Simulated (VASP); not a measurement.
Here is a VASP 6.6.1 calculation.

INCAR

```
PREC     = Accurate       # precision mode
ENCUT    = 520            # plane-wave cutoff, eV
EDIFF    = 1E-6           # SCF threshold, eV
ISMEAR   = 0              # smearing method
SIGMA    = 0.15           # smearing width, eV
LREAL    = False          # projectors in reciprocal space
LASPH    = True           # aspherical terms in the spheres
NELM     = 60             # most SCF steps
ALGO     = Fast           # electronic algorithm
ISIF     = 2              # what is computed and relaxed
LWAVE    = False          # write WAVECAR
LCHARG   = False          # write CHGCAR
GGA      = PS             # functional
NBANDS   = 13             # bands
```

KPOINTS

```
Automatic mesh
0
Gamma
  26 26 26
```

The input POSCAR:

```
Mo
1.0
   -1.4864207557      1.4864207557      1.6428860985
    1.4864207557     -1.4864207557      1.6428860985
    1.4864207557      1.4864207557     -1.6428860985
Mo
1
Direct
    0.0000000000      0.0000000000      0.0000000000
```

Potentials or basis: VASP PAW PBE potentials, release 64 (Mo_sv).

Run with:

```sh
$ cat potpaw_PBE.64/Mo_sv/POTCAR > POTCAR
$ mpirun -np 1 vasp_std > vasp.out
```

Task: Estimate the pressure.

Result: 18.9 GPa.

Task: Estimate the band gap on the k mesh.

Result: Zero (bands 7 and 8 overlap by 5.50 eV).

Stress tensor (GPa, compression positive):
```
29.18  0.00  0.00
 0.00 29.18  0.00
 0.00  0.00 -1.59
```

Caveat: the cell differs from its parent crystal (strain -0.050 along x and y, +0.050 along z); the stress differs along the axes, from -2 to 29 GPa; the PAW data sets were made with another functional, which shifts forces and pressure a little.

Cost: the PBEsol single point behind this took 5.1 min of wall time on one MPI rank of Intel Xeon 8259CL. The host was shared, so the time is rough.
